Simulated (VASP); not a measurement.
Set up this calculation in VASP 6.6.1, as the native input.

| Quantity | Value |
| --- | --- |
| Task | relaxation of cell and atoms |
| Functional | PBE |
| Dispersion | D3(BJ) |
| Potentials or basis | VASP PAW PBE potentials, release 64 (Rb_sv, Cl) |
| Cutoff | 600 eV |
| k mesh | 6 × 6 × 4 |
| Occupations | gaussian, width 0.1 eV |
| Spin | no spin polarisation |
| Dipole correction | no |
| Further INCAR settings | ALGO = Normal; EDIFF = 1e-06; IBRION = 2; EDIFFG = -0.04; NSW = 90; ISIF = 3 |

The structure of RbCl4 lies in POSCAR:

```
RbCl4
1.0
    3.8296252900      0.0000000000      0.0000000000
   -1.9148126500      3.3165527900      0.0000000000
    0.0000000000      0.0000000000      6.9231615900
Rb Cl
1 4
Direct
    0.0000000000      0.0000000000      0.0000000000
    0.3333333300      0.6666666700      0.7144973800
    0.6666666700      0.3333333300      0.7144973800
    0.3333333300      0.6666666700      0.2855026200
    0.6666666700      0.3333333300      0.2855026200
```

One way to write it, as run:

INCAR

```
SYSTEM = RbCl4
PREC = Accurate
ENCUT = 600
EDIFF = 1E-6
ISMEAR = 0
SIGMA = 0.1
LREAL = .FALSE.
LASPH = .TRUE.
NELM = 100
ALGO = Normal
ISIF = 3
LWAVE = .FALSE.
LCHARG = .FALSE.
GGA = PE
IVDW = 12
IBRION = 2
NSW = 90
EDIFFG = -0.04
```

KPOINTS

```
regular mesh
0
G
  6 6 4
  0 0 0
```

Potentials or basis: VASP PAW PBE potentials, release 64 (Rb_sv, Cl).

The run is started by

```console
$ cat potpaw_PBE.64/Rb_sv/POTCAR potpaw_PBE.64/Cl/POTCAR > POTCAR
$ mpirun -np 1 vasp_std > vasp.out
```

It gave:

The relaxed volume is 30.39 Å³/atom. The relaxed cell is a = 4.729 Å, b = 4.729 Å, c = 7.845 Å, α = 90.00°, β = 90.00°, γ = 120.00°, the space group after relaxing (to 0.1 Å) is P6/mmm (No. 191) and the energy gained by relaxing is 1163.7 meV/atom. The ionic steps are 12, the pressure after relaxing is 0.2 GPa and the largest force after relaxing is 0.019 eV/Å. The band gap on the k mesh is zero (an odd number of electrons rules out a gap without spin polarisation) and the dispersion energy per atom is -0.168 eV.

Caveat: the volume moved by over 15 % at a fixed basis, so the end points are rough; an odd number of electrons without spin polarisation forces a metal; a magnetic or distorted state may lie lower.

Wall time 3.2 min on 1 thread of Intel Xeon 8481C (shared host), peak memory 0.27 GiB.
